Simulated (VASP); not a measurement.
# B2Pd (P6/mmm) in VASP: notebook, part 2 of 2

VASP 6.6.1. Earlier steps stand in the parts before.

**4. Single point, PBE**

This run uses another cell than the first one, of 14.13 Å³/atom.

Contents of INCAR:

```
SYSTEM = B2Pd
PREC = Accurate
ENCUT = 500
EDIFF = 1E-6
ISMEAR = 0
SIGMA = 0.1
LREAL = .False.
LASPH = .True.
NELM = 120
ALGO = Normal
ISIF = 2
LWAVE = .False.
LCHARG = .False.
GGA = PE
NBANDS = 15
GGA_COMPAT = .False.
```

Contents of KPOINTS:

```
Automatic mesh
0
Gamma
  6 6 6
  0 0 0
```

Contents of POSCAR:

```
B2Pd
1.0
    3.6190085190      0.0000000000      0.0000000000
   -1.8095042595      3.1341533139      0.0000000000
    0.0000000000      0.0000000000      3.7369952926
B Pd
2 1
Direct
    0.3333333333      0.6666666667      0.5000000000
    0.6666666667      0.3333333333      0.5000000000
    0.0000000000      0.0000000000      0.5000000000
```

Potentials or basis: VASP PAW PBE potentials, release 64 (B, Pd).

Launch:

```console
> cat potpaw_PBE.64/B/POTCAR potpaw_PBE.64/Pd/POTCAR > POTCAR
> mpirun -np 1 vasp_std > vasp.out
```

OUTCAR:

```text
SYSTEM = B2Pd
   PREC = Accurate
   ENCUT = 500
   EDIFF = 1E-6
   ISMEAR = 0
   LREAL = .False.
   LASPH = .True.
   NELM = 120
   ISIF = 2
   GGA = PE

 ion  position               nearest neighbor table
   1  0.333  0.667  0.500-   2 2.09   3 2.09   2 2.09   3 2.09   3 2.09   2 2.09
   2  0.667  0.333  0.500-   1 2.09   3 2.09   1 2.09   3 2.09   3 2.09   1 2.09
   3  0.000  0.000  0.500-   1 2.09   2 2.09   1 2.09   2 2.09   2 2.09   1 2.09

  LATTYP: Found a hexagonal cell.
 ALAT       =     3.6190085190
 C/A-ratio  =     1.0326019607

  Lattice vectors:

 A1 = (   3.6190085190,   0.0000000000,   0.0000000000)
 A2 = (  -1.8095042595,   3.1341533139,   0.0000000000)
 A3 = (   0.0000000000,   0.0000000000,   3.7369952926)

Analysis of symmetry for initial positions (statically):
=====================================================================
 Subroutine PRICEL returns:
 Original cell was already a primitive cell.

 Routine SETGRP: Setting up the symmetry group for a
 hexagonal supercell.

 Subroutine GETGRP returns: Found 24 space group operations
 (whereof 24 operations were pure point group operations)
 out of a pool of 24 trial point group operations.

The static configuration has the point symmetry D_6h.

Analysis of symmetry for dynamics (positions and initial velocities):
=====================================================================
 Subroutine PRICEL returns:
 Original cell was already a primitive cell.

 Routine SETGRP: Setting up the symmetry group for a
 hexagonal supercell.

 Subroutine GETGRP returns: Found 24 space group operations
 (whereof 24 operations were pure point group operations)
 out of a pool of 24 trial point group operations.

The dynamic configuration has the point symmetry D_6h.

 Subroutine INISYM returns: Found 24 space group operations
 (whereof 24 operations are pure point group operations),
 and found     1 'primitive' translations

----------------------------------------------------------------------------------------
[... 127 lines left out ...]
 Gauss-broadening in eV      SIGMA  =   0.10
  energy-cutoff  :      500.00
  volume of cell :       42.39
 maximum number of plane-waves:      1105
 NGX is ok and might be reduce to    28

 number of electron      15.9999999 magnetization

 Free energy of the ion-electron system (eV)
  ---------------------------------------------------
  ext. energy  EPLUGINS =         0.00000000
  ---------------------------------------------------
  free energy    TOTEN  =       -16.37267546 eV

  energy without entropy =      -16.36952764  energy(sigma->0) =      -16.37110155

 E-fermi :   5.0283     XC(G=0): -10.1983

 val. band max:        4.8178912536   @ k =   0.5000   0.0000   0.5000
 cond. band min:       5.0941172711   @ k =   0.1667   0.1667   0.1667
 fundamental gap:      0.2762260175
 Fermi energy:         5.0282842948

 k-point     1 :       0.0000    0.0000    0.0000
  band No.  band energies     occupation
      1      -6.9326      2.00000
      2      -2.6324      2.00000
      3      -2.6324      2.00000
      4       1.1196      2.00000
      5       1.5178      2.00000
      6       1.5178      2.00000
      7       3.2368      2.00000
      8       6.4495      0.00000
      9       8.2909      0.00000
     10       8.2909      0.00000
     11       9.2399      0.00000
     12       9.2399      0.00000
     13      10.7408      0.00000
     14      11.5802      0.00000
[... 401 lines left out ...]
      2      -2.9862      2.00000
      3      -1.1240      2.00000
      4      -0.4099      2.00000
      5       1.2079      2.00000
      6       1.4255      2.00000
      7       3.4213      2.00000
      8       3.7519      2.00000
      9       3.8527      2.00000
     10       7.3225      0.00000
     11       9.1317      0.00000
     12      11.5786      0.00000
     13      12.4576      0.00000
     14      14.6801      0.00000
     15      16.4000      0.00000

 [... further k-points ...]

------------------------ aborting loop because EDIFF is reached ----------------------------------------

  FORCE on cell =-STRESS in cart. coord.  units (eV):
  Direction    XX          YY          ZZ          XY          YZ          ZX
  --------------------------------------------------------------------------------------
  -------------------------------------------------------------------------------------
  Total        0.0812533      0.0812533     -0.1016197      0.0000000     -0.0000000      0.0000000
  in kB        3.0712775      3.0712775     -3.8411027      0.0000000     -0.0000000      0.0000000
  external PRESSURE =       0.7671508 kB  Pullay stress =       0.0000000 kB

 VOLUME and BASIS-vectors are now :
 -----------------------------------------------------------------------------
  energy-cutoff  :      500.00
  volume of cell :       42.39
      direct lattice vectors                 reciprocal lattice vectors
     3.619008519  0.000000000  0.000000000     0.276318775  0.159532719  0.000000000
    -1.809504259  3.134153314  0.000000000     0.000000000  0.319065438  0.000000000
     0.000000000  0.000000000  3.736995293     0.000000000  0.000000000  0.267594664

 POSITION                                       TOTAL-FORCE (eV/Angst)
 -----------------------------------------------------------------------------------
     -0.00000      2.08944      1.86850         0.000000      0.000000      0.000000
      1.80950      1.04472      1.86850         0.000000      0.000000     -0.000000
      0.00000      0.00000      1.86850         0.000000      0.000000     -0.000000
 -----------------------------------------------------------------------------------
    total drift:                               -0.000000     -0.000000     -0.000000

  FREE ENERGIE OF THE ION-ELECTRON SYSTEM (eV)
  ---------------------------------------------------
  free  energy   TOTEN  =       -16.3726754632 eV

  energy  without entropy=      -16.3695276385  energy(sigma->0) =      -16.37110155
```

It took 14 s on 1 thread of Intel Xeon 8481C, shared host; peak memory 0.16 GiB.

What came out:

```yaml
Free_energy: -16.3727 eV
Pressure: 0.1 GPa
Band_gap_on_the_k_mesh: zero (bands 8 and 9 overlap by 3.03 eV)
```

**5. Single point, PBE**

This run uses another cell than the first one, of 12.72 Å³/atom.

INCAR is that of step 4.

Contents of KPOINTS:

```
Automatic mesh
0
Gamma
  12 12 12
  0 0 0
```

Contents of POSCAR:

```
B2Pd
1.0
    3.6345130886      0.0000000000      0.0000000000
   -1.8172565443      3.1475806651      0.0000000000
    0.0000000000      0.0000000000      3.3359116825
B Pd
2 1
Direct
    0.3333333333      0.6666666667      0.5000000000
    0.6666666667      0.3333333333      0.5000000000
    0.0000000000      0.0000000000      0.5000000000
```

Launch:

```console
> cat potpaw_PBE.64/B/POTCAR potpaw_PBE.64/Pd/POTCAR > POTCAR
> mpirun -np 1 vasp_std > vasp.out
```

Wall time 71 s (1 thread of Intel Xeon 8481C, shared host); peak memory 0.2 GiB.

The run converged. Its results:

| Item | Value |
| --- | --- |
| Free energy | -16.3166 eV |
| Pressure | 0.0 GPa |
| Band gap on the k mesh | zero (bands 8 and 9 overlap by 3.04 eV) |

Levels at points of the mesh, in eV from the Fermi level:
| k point | band 5 | band 6 | band 7 | band 8 | band 9 | band 10 | band 11 | band 12 |
| --- | --- | --- | --- | --- | --- | --- | --- | --- |
| (0.00, 0.00, 0.00) | -3.27 | -3.27 | -0.66 | 1.19 | 3.15 | 3.15 | 4.19 | 4.19 |
| (0.50, 0.00, 0.00) | -4.41 | -3.47 | -3.39 | -3.37 | 3.04 | 3.64 | 4.09 | 6.92 |
| (0.00, 0.00, 0.50) | -3.68 | -3.68 | -1.78 | 2.14 | 3.82 | 3.82 | 4.34 | 4.46 |
| (0.50, 0.00, 0.50) | -4.61 | -3.89 | -3.01 | -0.90 | -0.62 | 1.36 | 5.45 | 5.48 |

**6. Relaxation of cell and atoms, PBE**

This run uses another cell than the first one, of 12.72 Å³/atom.

Contents of INCAR:

```
PREC = Accurate
ENCUT = 500
EDIFF = 1E-7
ISMEAR = 0
SIGMA = 0.1
LREAL = False
LASPH = True
NELM = 120
ALGO = Normal
ISIF = 3
LWAVE = False
LCHARG = False
GGA = PE
IBRION = 2
NSW = 100
EDIFFG = -0.01
GGA_COMPAT = False
NELMIN = 4
```

Contents of KPOINTS:

```
regular mesh
0
Gamma
  12 12 14
```

POSCAR is that of step 5.

Potentials or basis: VASP PAW PBE potentials, release 64 (B, Pd).

Launch:

```console
> cat potpaw_PBE.64/B/POTCAR potpaw_PBE.64/Pd/POTCAR > POTCAR
> mpirun -np 1 vasp_std > vasp.out
```

It took 44 s on 1 thread of Intel Xeon 8481C, shared host; peak memory 0.21 GiB.

It converged, with:

```yaml
Free_energy: -16.3156 eV
Pressure_after_relaxing: 0.0 GPa
Band_gap_on_the_k_mesh: zero (bands 8 and 9 overlap by 3.03 eV)
```

Final structure:
```
B Pd
1.0
     3.63451    0.00000    0.00000
    -1.81726    3.14758    0.00000
     0.00000    0.00000    3.33591
B Pd
2 1
Direct
  0.33333 0.66667 0.50000
  0.66667 0.33333 0.50000
  0.00000 0.00000 0.50000
```

Levels at points of the mesh, in eV from the Fermi level:
| k point | band 4 | band 5 | band 6 | band 7 | band 8 | band 9 | band 10 | band 11 | band 12 |
| --- | --- | --- | --- | --- | --- | --- | --- | --- | --- |
| (0.00, 0.00, 0.00) | -4.16 | -3.25 | -3.25 | -0.65 | 1.20 | 3.17 | 3.17 | 4.20 | 4.20 |
| (0.50, 0.00, 0.00) | -4.70 | -4.40 | -3.46 | -3.38 | -3.36 | 3.05 | 3.65 | 4.10 | 6.93 |
| (0.00, 0.00, 0.50) | -4.82 | -3.67 | -3.67 | -1.76 | 2.15 | 3.83 | 3.83 | 4.36 | 4.47 |
| (0.50, 0.00, 0.50) | -4.80 | -4.59 | -3.88 | -3.00 | -0.89 | -0.61 | 1.38 | 5.46 | 5.49 |

**7. The runs side by side**

| task | cell | k mesh | gap on the mesh (eV) | pressure (GPa) | relaxed volume (Å³/atom) |
| --- | --- | --- | --- | --- | --- |
| single point | a = 2.887, b = 2.887, c = 3.897 Å, angles 90.0, 90.0, 120.0°, 3 atoms | 6 × 6 × 4 | none | 284.8 | - |
| relaxation of cell and atoms | relaxed from a = 3.619, b = 3.619, c = 3.737 Å, angles 90.0, 90.0, 120.0°, 3 atoms | 6 × 6 × 6 | none | 0.1 | 14.13 |
| single point | a = 3.619, b = 3.619, c = 3.737 Å, angles 90.0, 90.0, 120.0°, 3 atoms | 6 × 6 × 6 | none | 0.1 | - |
| single point | a = 3.635, b = 3.635, c = 3.336 Å, angles 90.0, 90.0, 120.0°, 3 atoms | 12 × 12 × 12 | none | 0.0 | - |
| relaxation of cell and atoms | relaxed from a = 3.635, b = 3.635, c = 3.336 Å, angles 90.0, 90.0, 120.0°, 3 atoms | 12 × 12 × 14 | none | 0.0 | 12.72 |

Alike in all rows: level PBE; potentials or basis VASP PAW PBE potentials, release 64 (B, Pd); no spin polarisation; cutoff (eV) 500; smearing gaussian 0.1 eV.

Caveats: some runs use coarse meshes.

Absolute energies hang on the potentials; compare differences alone.

The gap in the log of VASP goes by the Fermi energy; the results here count the filled bands.